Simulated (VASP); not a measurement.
# K in VASP: single point with PBE

Aim: the single point of K with PBE.

Everything below comes from runs of VASP 6.6.1. Logs are shortened: lines on timing, memory, paths and dates and some standing lists are left out, and cuts for length are marked.

## Step 1: The cell of the first run

The cell holds a sublattice, 1 atom: a = 4.094 Å, b = 4.094 Å, c = 4.601 Å, α = 90.00°, β = 90.00°, γ = 90.00°.

## Step 2: Single point, PBE

File INCAR:

```
SYSTEM = K
PREC = Accurate ; ENCUT = 400
EDIFF = 1E-6 ; ISMEAR = 0
SIGMA = 0.1 ; LREAL = .False.
LASPH = .True. ; NELM = 120
ALGO = Normal ; ISIF = 2
LWAVE = .False. ; LCHARG = .True.
GGA = PE ; LELF = .True.
LVHAR = .True. ; NBANDS = 10
GGA_COMPAT = .False.
```

File KPOINTS:

```
regular mesh
0
Gamma
  6 6 6
  0 0 0
```

File POSCAR:

```
K
1.0
    4.0936100000      0.0000000000      0.0000000000
    0.0000000000      4.0936100000      0.0000000000
    0.0000000000      0.0000000000      4.6006370000
K
1
Direct
    0.5000000000      0.5000000000      0.5000000000
```

Potentials or basis: VASP PAW PBE potentials, release 64 (K_sv).

Started as:

```bash
> cat potpaw_PBE.64/K_sv/POTCAR > POTCAR
> mpirun -np 1 vasp_std > vasp.out
```

OUTCAR:

```text
SYSTEM = K
   PREC = Accurate
   ENCUT = 400
   EDIFF = 1E-6
   ISMEAR = 0
   LREAL = .False.
   LASPH = .True.
   NELM = 120
   ISIF = 2
   GGA = PE

 ion  position               nearest neighbor table
   1  0.500  0.500  0.500-

  LATTYP: Found a simple tetragonal cell.
 ALAT       =     4.0936100000
 C/A-ratio  =     1.1238581594

  Lattice vectors:

 A1 = (   4.0936100000,   0.0000000000,   0.0000000000)
 A2 = (   0.0000000000,   4.0936100000,   0.0000000000)
 A3 = (   0.0000000000,   0.0000000000,   4.6006370000)

Analysis of symmetry for initial positions (statically):
=====================================================================
 Subroutine PRICEL returns:
 Original cell was already a primitive cell.

 Routine SETGRP: Setting up the symmetry group for a
 simple tetragonal supercell.

 Subroutine GETGRP returns: Found 16 space group operations
 (whereof 16 operations were pure point group operations)
 out of a pool of 16 trial point group operations.

The static configuration has the point symmetry D_4h.

Analysis of symmetry for dynamics (positions and initial velocities):
=====================================================================
 Subroutine PRICEL returns:
 Original cell was already a primitive cell.

 Routine SETGRP: Setting up the symmetry group for a
 simple tetragonal supercell.

 Subroutine GETGRP returns: Found 16 space group operations
 (whereof 16 operations were pure point group operations)
 out of a pool of 16 trial point group operations.

The dynamic configuration has the point symmetry D_4h.

 Subroutine INISYM returns: Found 16 space group operations
 (whereof 16 operations are pure point group operations),
 and found     1 'primitive' translations

----------------------------------------------------------------------------------------

                                     Primitive cell

  volume of cell :      77.0958

  direct lattice vectors                    reciprocal lattice vectors
     4.093610000  0.000000000  0.000000000     0.244283163  0.000000000  0.000000000
     0.000000000  4.093610000  0.000000000     0.000000000  0.244283163  0.000000000
     0.000000000  0.000000000  4.600637000     0.000000000  0.000000000  0.217361205

  length of vectors
     4.093610000  4.093610000  4.600637000     0.244283163  0.244283163  0.217361205

  position of ions in fractional coordinates (direct lattice)
     0.500000000  0.500000000  0.500000000

  ion indices of the primitive-cell ions
   primitive index   ion index
                 1           1

----------------------------------------------------------------------------------------

 KPOINTS: regular mesh

Automatic generation of k-mesh.
 Grid dimensions read from file:
 generate k-points for:    6    6    6

 Generating k-lattice:

  Cartesian coordinates                     Fractional coordinates (reciprocal lattice)
     0.040713861  0.000000000  0.000000000     0.166666667  0.000000000  0.000000000
     0.000000000  0.040713861  0.000000000     0.000000000  0.166666667  0.000000000
     0.000000000  0.000000000  0.036226867     0.000000000  0.000000000  0.166666667

  Length of vectors
     0.040713861  0.040713861  0.036226867

  Shift w.r.t. Gamma in fractional coordinates (k-lattice)
     0.000000000  0.000000000  0.000000000

 Subroutine IBZKPT returns following result:
 ===========================================

 Found     40 irreducible k-points:

 Following reciprocal coordinates:
            Coordinates               Weight
  0.000000  0.000000  0.000000      1.000000
  0.166667  0.000000  0.000000      4.000000
  0.333333  0.000000  0.000000      4.000000
  0.500000  0.000000  0.000000      2.000000
  0.166667  0.166667  0.000000      4.000000
  0.333333  0.166667  0.000000      8.000000
[... 16 lines left out ...]
  0.333333  0.000000  0.333333      8.000000
  0.500000  0.000000  0.333333      4.000000
 [... further k-points ...]
   k-points           NKPTS =     40   k-points in BZ     NKDIM =     40   number of bands    NBANDS=     10
   number of dos      NEDOS =    301   number of ions     NIONS =      1
   total plane-waves  NPLWV =  23520
   dimension x,y,z NGX =    28 NGY =   28 NGZ =   30
   dimension x,y,z NGXF=    56 NGYF=   56 NGZF=   60
   ions per type =               1
   NGX,Y,Z   is equivalent  to a cutoff of  11.37, 11.37, 10.84 a.u.
   NGXF,Y,Z  is equivalent  to a cutoff of  22.74, 22.74, 21.68 a.u.
 SYSTEM =  K
   PREC   = accura    normal or accurate (medium, high low for compatibility)
   ISTART =      0    job   : 0-new  1-cont  2-samecut
   ICHARG =      2    charge: 1-file 2-atom 10-const
   ISPIN  =      1    spin polarized calculation?
   LNONCOLLINEAR =      F non collinear calculations
   LSORBIT =      F    spin-orbit coupling
   LASPH  =      T    aspherical Exc in radial PAW
   ENCUT  =  400.0 eV  29.40 Ry    5.42 a.u.   6.68  6.68  7.50*2*pi/ulx,y,z
   NELM   =    120;   NELMIN=  2; NELMDL= -5     # of ELM steps
   EDIFF  = 0.1E-05   stopping-criterion for ELM
   LREAL  =      F    real-space projection
   EDIFFG = 0.1E-04   stopping-criterion for IOM
   NSW    =      0    number of steps for IOM
   IBRION =     -1    ionic relax: 0-MD 1-quasi-New 2-CG
   NFREE  =      0    steps in history (QN), initial steepest desc. (CG)
   ISIF   =      2    stress and relaxation
   ISYM   =      2    0-nonsym 1-usesym 2-fastsym
   POTIM  = 0.5000    time-step for ionic-motion
   TEBEG  =    0.0;   TEEND  =   0.0 temperature during run
   PSTRESS=    0.0 pullay stress
   NELECT =       9.0000    total number of electrons
   NUPDOWN=      -1.0000    fix difference up-down
   EMIN   =  10.00;   EMAX   =-10.00  energy-range for DOS
   EFERMI =   0.00;   METHOD = LEGACY
   ISMEAR =     0;   SIGMA  =   0.10  broadening in eV -4-tet -1-fermi 0-gaus
   EFERMI_NEDOS =   21; number of points for ismear=-14 and -15
   IALGO  =     38    algorithm
   IMIX   =      4    mixing-type and parameters
     AMIX     =   0.40;   BMIX     =  1.00
     AMIX_MAG =   1.60;   BMIX_MAG =  1.00
  volume/ion in A,a.u.               =      77.10       520.27
  Fermi-wavevector in a.u.,A,eV,Ry     =   0.800102  1.511974  8.709950  0.640163
  Thomas-Fermi vector in A             =   1.907333
   LORBIT       =      0    0 simple, 1 ext, 2 COOP (PROOUT), +10 PAW based schemes
   GGA     = PE    functional components
   LHFCALC =     F    Hartree Fock is set to
   AEXX    =    0.0000 exact exchange contribution
   IVDW    =     0    specifies the selected vdW correction
   LEPSILON=     F    determine dielectric tensor
   LRPA    =     F    only Hartree local field effects (RPA)
 non-spin polarized calculation
 Gauss-broadening in eV      SIGMA  =   0.10
  energy-cutoff  :      400.00
  volume of cell :       77.10
 maximum number of plane-waves:      1418
 NGX is ok and might be reduce to    28
   NGX = 13   NGY = 13   NGZ = 15

 number of electron       9.0000002 magnetization

 Free energy of the ion-electron system (eV)
  ---------------------------------------------------
  ext. energy  EPLUGINS =         0.00000000
  ---------------------------------------------------
  free energy    TOTEN  =        -0.92039824 eV

  energy without entropy =       -0.91415694  energy(sigma->0) =       -0.91727759

 E-fermi :  -0.1436     XC(G=0):  -5.5231

 val. band max:       -0.1561907549   @ k =   0.3333   0.1667   0.3333
 cond. band min:      -0.0532182528   @ k =   0.1667   0.0000   0.5000
 fundamental gap:      0.1029725021
 Fermi energy:        -0.1435653972

 k-point     1 :       0.0000    0.0000    0.0000
  band No.  band energies     occupation
      1     -32.5338      2.00000
      2     -15.9838      2.00000
      3     -15.9579      2.00000
      4     -15.9579      2.00000
      5      -2.2876      2.00000
      6       2.4771      0.00000
      7       2.8292      0.00000
      8       5.0795      0.00000
      9       5.9300      0.00000
     10       5.9314      0.00000

 k-point     2 :       0.1667    0.0000    0.0000
  band No.  band energies     occupation
      1     -32.5319      2.00000
      2     -15.9922      2.00000
      3     -15.9805      2.00000
      4     -15.9550      2.00000
      5      -2.0015      2.00000
      6       2.5235      0.00000
      7       2.7613      0.00000
      8       4.5999      0.00000
      9       5.5961      0.00000
     10       5.9019      0.00000

 k-point     3 :       0.3333    0.0000    0.0000
  band No.  band energies     occupation
      1     -32.5278      2.00000
      2     -16.0597      2.00000
      3     -15.9739      2.00000
      4     -15.9492      2.00000
      5      -1.1865      2.00000
      6       1.5200      0.00000
      7       3.0986      0.00000
      8       4.0626      0.00000
      9       4.9456      0.00000
     10       5.9848      0.00000

 k-point     4 :       0.5000    0.0000    0.0000
  band No.  band energies     occupation
      1     -32.5258      2.00000
      2     -16.0930      2.00000
      3     -15.9706      2.00000
      4     -15.9462      2.00000
      5      -0.0188      0.07770
      6       0.1291      0.00012
      7       3.3516      0.00000
      8       3.8598      0.00000
      9       4.7107      0.00000
     10       6.1358      0.00000
[... 222 lines left out ...]
 k-point    22 :       0.1667    0.0000    0.3333
  band No.  band energies     occupation
      1     -32.5306      2.00000
      2     -16.0136      2.00000
      3     -15.9894      2.00000
      4     -15.9527      2.00000
      5      -1.1584      2.00000
      6       1.0330      0.00000
      7       3.0218      0.00000
      8       4.2160      0.00000
      9       5.1546      0.00000
     10       5.7951      0.00000

 k-point    23 :       0.3333    0.0000    0.3333
  band No.  band energies     occupation
      1     -32.5266      2.00000
      2     -16.0560      2.00000
      3     -16.0057      2.00000
      4     -15.9470      2.00000
      5      -0.3958      1.99964
      6       1.5863      0.00000
      7       2.1656      0.00000
      8       3.4708      0.00000
      9       5.1112      0.00000
     10       5.4336      0.00000

 k-point    24 :       0.5000    0.0000    0.3333
  band No.  band energies     occupation
      1     -32.5246      2.00000
      2     -16.0888      2.00000
      3     -16.0018      2.00000
      4     -15.9441      2.00000
      5       0.5906      0.00000
      6       0.8963      0.00000
      7       2.3403      0.00000
      8       2.8253      0.00000
      9       4.8936      0.00000
     10       5.5266      0.00000

 [... further k-points ...]
[... 5 lines left out ...]
  --------------------------------------------------------------------------------------
  -------------------------------------------------------------------------------------
  Total        0.2070109      0.2070109     -0.1923292      0.0000000      0.0000000     -0.0000000
  in kB        4.3020239      4.3020239     -3.9969152      0.0000000      0.0000000     -0.0000000
  external PRESSURE =       1.5357109 kB  Pullay stress =       0.0000000 kB

 VOLUME and BASIS-vectors are now :
 -----------------------------------------------------------------------------
  energy-cutoff  :      400.00
  volume of cell :       77.10
      direct lattice vectors                 reciprocal lattice vectors
     4.093610000  0.000000000  0.000000000     0.244283163  0.000000000  0.000000000
     0.000000000  4.093610000  0.000000000     0.000000000  0.244283163  0.000000000
     0.000000000  0.000000000  4.600637000     0.000000000  0.000000000  0.217361205

 POSITION                                       TOTAL-FORCE (eV/Angst)
 -----------------------------------------------------------------------------------
      2.04680      2.04680      2.30032         0.000000      0.000000      0.000000
 -----------------------------------------------------------------------------------
    total drift:                                0.000000      0.000000      0.000000

  FREE ENERGIE OF THE ION-ELECTRON SYSTEM (eV)
  ---------------------------------------------------
  free  energy   TOTEN  =        -0.9203982426 eV

  energy  without entropy=       -0.9141569354  energy(sigma->0) =       -0.91727759
```

Wall time 21 s (1 thread of Intel Xeon 8259CL, shared host); peak memory 0.16 GiB.

What came out:

```yaml
Free_energy: -0.9204 eV
Pressure: 0.2 GPa
```

Levels at points of the mesh, in eV from the Fermi level:
```tsv
k point	band 1	band 2	band 3	band 4	band 5	band 6	band 7	band 8
(0.00, 0.00, 0.00)	-32.39	-15.84	-15.81	-15.81	-2.14	2.62	2.97	5.22
(0.50, 0.00, 0.00)	-32.38	-15.95	-15.83	-15.80	0.12	0.27	3.50	4.00
(0.50, 0.50, 0.00)	-32.37	-15.93	-15.93	-15.81	1.11	2.47	2.53	2.53
(0.00, 0.00, 0.50)	-32.39	-15.89	-15.81	-15.81	-0.47	-0.08	3.33	5.04
(0.50, 0.00, 0.50)	-32.38	-15.94	-15.87	-15.80	1.07	1.90	1.92	2.13
(0.50, 0.50, 0.50)	-32.37	-15.93	-15.93	-15.85	1.92	2.42	2.42	4.30
```
